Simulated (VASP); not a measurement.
A run of VASP 6.6.1 is set up as follows.

INCAR

```
ALGO = Normal
EDIFF = 1E-6
ENCUT = 520
GGA = PE
GGA_COMPAT = F
ISIF = 2
ISMEAR = -1
ISPIN = 2
LASPH = T
LCHARG = F
LORBIT = 11
LREAL = F
LWAVE = F
MAGMOM = 0 0.05 0 0.07 0 0 0.01 0.01 0 0 0 0 0.03 0.04 0 0.03 0 0.02 0 0.01 0.01 0 0.01 0 0.02 0.04 0
NBANDS = 84
NELM = 200
NUPDOWN = 1.0
PREC = Accurate
SIGMA = 0.01
```

File KPOINTS:

```
k-points
0
Gamma
  1 1 1
```

POSCAR

```
Si4N5
1.0
    7.6639217100      0.0000000000      0.0000000000
   -3.8319608600      6.6371509000      0.0000000000
    0.0000000000      0.0000000000      5.8525451500
Si N
12 15
Direct
    0.2254492517      0.8220487458      0.3703463756
    0.4128756551      0.2179175553      0.1324339893
    0.8223879933      0.5965124314      0.1218651438
    0.1802558073      0.4103368162      0.3920443923
    0.5948555974      0.7746506035      0.3761260476
    0.7775569747      0.1769339392      0.1277733891
    0.2240307644      0.8195003537      0.8671723406
    0.4000719858      0.2292445616      0.5995509170
    0.8207229553      0.5962229019      0.6219070185
    0.1792404111      0.4019319334      0.8828985692
    0.5917180596      0.7706899743      0.8754376589
    0.7668349660      0.1785144108      0.6282319635
    0.3344460758      0.6700992751      0.3776019835
    0.6752298134      0.3355200354      0.1187914055
    0.9629691412      0.6704759389      0.3716630418
    0.2934211912      0.9569701869      0.1187521228
    0.6661160651      0.7032000476      0.1263916044
    0.0412072535      0.3233159671      0.1372559161
    0.7042481571      0.0368178593      0.3778246914
    0.3304766257      0.6642152421      0.8733925412
    0.6626215010      0.3364618458      0.6173359991
    0.9620224149      0.6713362828      0.8714867989
    0.2889852003      0.9641611059      0.6169341940
    0.6685111590      0.7065111428      0.6245361459
    0.3337111801      0.2951499973      0.8769294864
    0.0282933437      0.3341116190      0.6359803818
    0.7026296261      0.0343473458      0.8773993477
```

Potentials or basis: VASP PAW PBE potentials, release 64 (Si, N).

Run with:

```sh
$ cat potpaw_PBE.64/Si/POTCAR potpaw_PBE.64/N/POTCAR > POTCAR
$ mpirun -np 1 vasp_gam > vasp.out
```

(1) Estimate the pressure.

(2) What does it give for the largest force?

## Answers

(1) 0.2 GPa.

(2) 0.037 eV/Å.

Caveat: the k points lie up to 1.07 Å⁻¹ apart, too coarse for converged energies, forces and pressures; the total moment is fixed, so each spin has its own Fermi level and the state may be an excited one.

Run time: the PBE single point behind this (27 atoms in its input) took 2.6 min of wall time on one MPI rank of Intel Xeon 8481C. The host was shared with other jobs.
